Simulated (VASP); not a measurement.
# In3SbAs2 (P3m1) in VASP: further runs, part 2 of 2

VASP 6.6.1. The steps go on from the part before.

## 3. Single point, PBE

This run uses another cell than the first one, of 31.88 Å³/atom.

INCAR reads:

```
SYSTEM = In3SbAs2
ALGO = Normal ; EDIFF = 1E-6
ENCUT = 520 ; GGA = PE
ISIF = 2 ; ISMEAR = -1
LASPH = .TRUE. ; LCHARG = .FALSE.
LREAL = .FALSE. ; LWAVE = .FALSE.
NBANDS = 36 ; NELM = 100
PREC = Accurate ; SIGMA = 0.02
```

KPOINTS reads:

```
k-points
0
G
  6 6 2
  0 0 0
```

POSCAR reads:

```
In3SbAs2
1.0
    4.4837719820      0.0000000000      0.0000000000
   -2.2418859910      3.8830604412      0.0000000000
    0.0000000000      0.0000000000     10.9857410481
As Sb In
2 1 3
Direct
    0.0000000000      0.0000000000      0.0067908773
    0.3333333333      0.6666666667      0.3274361865
    0.6666666667      0.3333333333      0.6650850861
    0.3333333333      0.6666666667      0.0830015095
    0.6666666667      0.3333333333      0.4040270019
    0.0000000000      0.0000000000      0.7636593387
```

Potentials or basis: VASP PAW PBE potentials, release 64 (As, Sb, In_d).

Started as:

```
$ cat potpaw_PBE.64/As/POTCAR potpaw_PBE.64/Sb/POTCAR potpaw_PBE.64/In_d/POTCAR > POTCAR
$ mpirun -np 1 vasp_std > vasp.out
```

OUTCAR:

```text
SYSTEM = In3SbAs2
   EDIFF = 1E-6
   ENCUT = 520
   GGA = PE
   ISIF = 2
   ISMEAR = -1
   LASPH = .TRUE.
   LREAL = .FALSE.
   NELM = 100
   PREC = Accurate

 ion  position               nearest neighbor table
   1  0.000  0.000  0.007-   6 2.67   4 2.72   4 2.72   4 2.72
   2  0.333  0.667  0.327-   4 2.69   5 2.72   5 2.72   5 2.72
   3  0.667  0.333  0.665-   6 2.81   6 2.81   6 2.81   5 2.87
   4  0.333  0.667  0.083-   2 2.69   1 2.72   1 2.72   1 2.72
   5  0.667  0.333  0.404-   2 2.72   2 2.72   2 2.72   3 2.87
   6  0.000  0.000  0.764-   1 2.67   3 2.81   3 2.81   3 2.81

  LATTYP: Found a hexagonal cell.
 ALAT       =     4.4837719820
 C/A-ratio  =     2.4501114446

  Lattice vectors:

 A1 = (   4.4837719820,   0.0000000000,   0.0000000000)
 A2 = (  -2.2418859910,   3.8830604412,   0.0000000000)
 A3 = (   0.0000000000,   0.0000000000,  10.9857410481)

Analysis of symmetry for initial positions (statically):
=====================================================================
 Subroutine PRICEL returns:
[... 171 lines left out ...]
 cond. band min:       4.4516010151   @ k =   0.0000   0.0000   0.5000
 fundamental gap:      0.1562544513
 Fermi energy:         4.2959821451

 k-point     1 :       0.0000    0.0000    0.0000
  band No.  band energies     occupation
      1     -10.4282      2.00000
      2     -10.3824      2.00000
      3     -10.3604      2.00000
      4     -10.3604      2.00000
      5     -10.3328      2.00000
      6     -10.3328      2.00000
[... 535 lines left out ...]
     35       8.8813      0.00000
     36       9.7894      0.00000

------------------------ aborting loop because EDIFF is reached ----------------------------------------

  FORCE on cell =-STRESS in cart. coord.  units (eV):
  Direction    XX          YY          ZZ          XY          YZ          ZX
  --------------------------------------------------------------------------------------
  -------------------------------------------------------------------------------------
  Total        0.0065444      0.0065444      0.0160678      0.0000000      0.0000000      0.0000000
  in kB        0.0548196      0.0548196      0.1345919      0.0000000      0.0000000      0.0000000
  external PRESSURE =       0.0814103 kB  Pullay stress =       0.0000000 kB

 VOLUME and BASIS-vectors are now :
 -----------------------------------------------------------------------------
  energy-cutoff  :      520.00
  volume of cell :      191.27
      direct lattice vectors                 reciprocal lattice vectors
     4.483771982  0.000000000  0.000000000     0.223026506  0.128764413  0.000000000
    -2.241885991  3.883060441  0.000000000     0.000000000  0.257528827  0.000000000
     0.000000000  0.000000000 10.985741048     0.000000000  0.000000000  0.091027086

 POSITION                                       TOTAL-FORCE (eV/Angst)
 -----------------------------------------------------------------------------------
      0.00000      0.00000      0.07460        -0.000000      0.000000     -0.001213
     -0.00000      2.58871      3.59713         0.000000      0.000000     -0.001610
      2.24189      1.29435      7.30645        -0.000000     -0.000000      0.001981
     -0.00000      2.58871      0.91183         0.000000     -0.000000      0.001530
      2.24189      1.29435      4.43854        -0.000000      0.000000      0.005499
      0.00000      0.00000      8.38936         0.000000      0.000000     -0.006187
 -----------------------------------------------------------------------------------
    total drift:                                0.000000     -0.000000      0.000333

  FREE ENERGIE OF THE ION-ELECTRON SYSTEM (eV)
  ---------------------------------------------------
  free  energy   TOTEN  =       -22.2419043693 eV

  energy  without entropy=      -22.2410789601  energy(sigma->0) =      -22.24149166
```

OSZICAR:

```text
N       E                     dE             d eps       ncg     rms          rms(c)
DAV:   1     0.470807804616E+03    0.47081E+03   -0.24027E+04  1008   0.159E+03
DAV:   2     0.301965540230E+02   -0.44061E+03   -0.43006E+03  1020   0.399E+02
DAV:   3    -0.203244691148E+02   -0.50521E+02   -0.49808E+02  1240   0.153E+02
DAV:   4    -0.227488325036E+02   -0.24244E+01   -0.24153E+01  1200   0.354E+01
DAV:   5    -0.228526468492E+02   -0.10381E+00   -0.10378E+00  1468   0.703E+00    0.708E+00
DAV:   6    -0.222745511434E+02    0.57810E+00   -0.10113E+00  1372   0.110E+01    0.393E+00
DAV:   7    -0.222422894428E+02    0.32262E-01   -0.58905E-01  1552   0.457E+00    0.989E-01
DAV:   8    -0.222390276924E+02    0.32618E-02   -0.72448E-02  1416   0.255E+00    0.477E-01
DAV:   9    -0.222406228654E+02   -0.15952E-02   -0.89208E-03  1352   0.642E-01    0.274E-01
DAV:  10    -0.222415600121E+02   -0.93715E-03   -0.14516E-03  1332   0.194E-01    0.112E-01
DAV:  11    -0.222418739717E+02   -0.31396E-03   -0.33975E-04  1172   0.867E-02    0.246E-02
DAV:  12    -0.222418970278E+02   -0.23056E-04   -0.45098E-05  1444   0.460E-02    0.216E-02
DAV:  13    -0.222419026609E+02   -0.56331E-05   -0.16972E-05  1016   0.243E-02    0.649E-03
DAV:  14    -0.222419042745E+02   -0.16137E-05   -0.10965E-06   912   0.604E-03    0.220E-03
DAV:  15    -0.222419043693E+02   -0.94774E-07   -0.41814E-07   752   0.497E-03
   1 F= -.22241904E+02 E0= -.22241492E+02  d E =-.825409E-03
```

It took 98 s on 1 thread of Intel Xeon Platinum 8259CL at 2.50GHz (Skylake/Cascade Lake), shared host; peak memory 0.36 GiB.

What came out:

* Free energy: -22.2419 eV
* Pressure: 0.0 GPa
* Largest force: 0.006 eV/Å
* Band gap on the k mesh: zero (filled and empty bands touch)

Forces in eV/Å, atoms in the order of the input:
```
As   0.000  0.000 -0.001
As   0.000  0.000 -0.002
Sb   0.000  0.000  0.002
In   0.000  0.000  0.002
In   0.000  0.000  0.005
In   0.000  0.000 -0.006
```

Levels at points of the mesh, in eV from the Fermi level:
```tsv
k point	band 25	band 26	band 27	band 28	band 29	band 30
(0.00, 0.00, 0.00)	-0.90	-0.30	0.00	0.00	0.19	1.20
(0.50, 0.00, 0.00)	-2.20	-1.69	-1.23	1.25	1.49	1.50
(0.00, 0.00, 0.50)	-0.79	-0.10	-0.10	0.16	0.35	1.43
(0.50, 0.00, 0.50)	-1.96	-1.15	-1.03	0.38	1.44	1.83
```

Caveat: semilocal functionals underestimate gaps, so a narrow gap can read as zero; spin-orbit coupling is left out, which moves the levels of the heavy elements.
